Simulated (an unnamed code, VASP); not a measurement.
## One calculation of F, two programs

INCAR

```
PREC = Accurate
ENCUT = 910
EDIFF = 1E-7
ISMEAR = 0
SIGMA = 0.02
LREAL = F
LASPH = T
NELM = 120
ALGO = Normal
ISIF = 3
LWAVE = F
LCHARG = F
GGA = PE
IVDW = 12
IBRION = 2
NSW = 100
EDIFFG = -0.005
GGA_COMPAT = F
NELMIN = 4
```

Contents of KPOINTS:

```
regular mesh
0
Gamma
  8 8 4
```

The input POSCAR:

```
F
1.0
    2.8623360149     -1.7063933171      0.1364467012
    2.8623360149      1.7063933171      0.1364467012
   -1.2443186869      0.0000000000      6.8403871128
F
4
Direct
    0.9259031001      0.5859905672      0.0945888670
    0.4140094328      0.0740968999      0.4054111330
    0.0740968999      0.4140094328      0.9054111330
    0.5859905672      0.9259031001      0.5945888670
```

Input for the unnamed code:

```yaml
crystal:
  lattice:
    - [2.8623360149, -1.7063933171, 0.1364467012]
    - [2.8623360149, 1.7063933171, 0.1364467012]
    - [-1.2443186869, 0.0, 6.8403871128]
  atoms:
    - { symbol: F, position: [0.9259031001, 0.5859905672, 0.094588867] }
    - { symbol: F, position: [0.4140094328, 0.0740968999, 0.405411133] }
    - { symbol: F, position: [0.0740968999, 0.4140094328, 0.905411133] }
    - { symbol: F, position: [0.5859905672, 0.9259031001, 0.594588867] }
basis:
  ecutwfc: 520.0
kpoints:
  mp_grid: { grid: [8, 8, 4] }
hamiltonian:
  xc: pbe
  dispersion: d3bj
scf:
  occupations: { method: gaussian, width: 0.02 }
output:
  forces: true
  stress: true
  eigenvalues: true
  write_density: true
  write_potential: true
  elf: true
  volumetric_format: npy
relax:
  adjacent_minimum: "off"
  f_tol: 0.005
  max_steps: 80
  cell: { stress_tol: 0.05 }
```

Alike in both runs: task relaxation of cell and atoms; functional PBE; dispersion D3(BJ); k mesh 8 × 8 × 4; occupations gaussian, width 0.02 eV; no spin polarisation.

|  | VASP | unnamed code |
| --- | --- | --- |
| version | VASP 6.6.1 | unnamed code |
| potentials or method | VASP PAW PBE potentials, release 64 (F_h) | scalar-relativistic, plane waves, PAW |
| plane-wave cutoff (eV) | 910 | 520 |
| valence electrons in the cell | 28 | 28 |

The unnamed code gave:

| Property | Result |
| --- | --- |
| gap on the k mesh at the Fermi level, each at its own relaxed structure (eV) | 3.03 |
| relaxed volume (Å³/atom) | 17.25 |
| relaxed length of the cell vector where the two differ most in proportion (Å) | 3.352 |

Estimate VASP's values.

gap on the k mesh at the Fermi level, each at its own relaxed structure (eV): 2.88; relaxed volume (Å³/atom): 15.82; relaxed length of the cell vector where the two differ most in proportion (Å): 3.242.

One of these differences is far larger than is usual between the two programs; its cause wasn't traced.

Noted on VASP's run: the cutoff is under 1.25 times that of the potentials, so the pressure is a little rough.

Cost of the runs:

- unnamed code: 112 s of wall time on 1 thread of an Arm Neoverse V2, started by `dft run input.yaml --threads 1 --pin off --max-ram 2048MiB --backend cpu --events-out ev --progress --plain --runs-dir out`.

Each run was timed once on a shared host, so it is rough. The unnamed code's time covers its whole relaxation, of 20 steps. The unnamed code was a development build. These times show the scale of the cost.
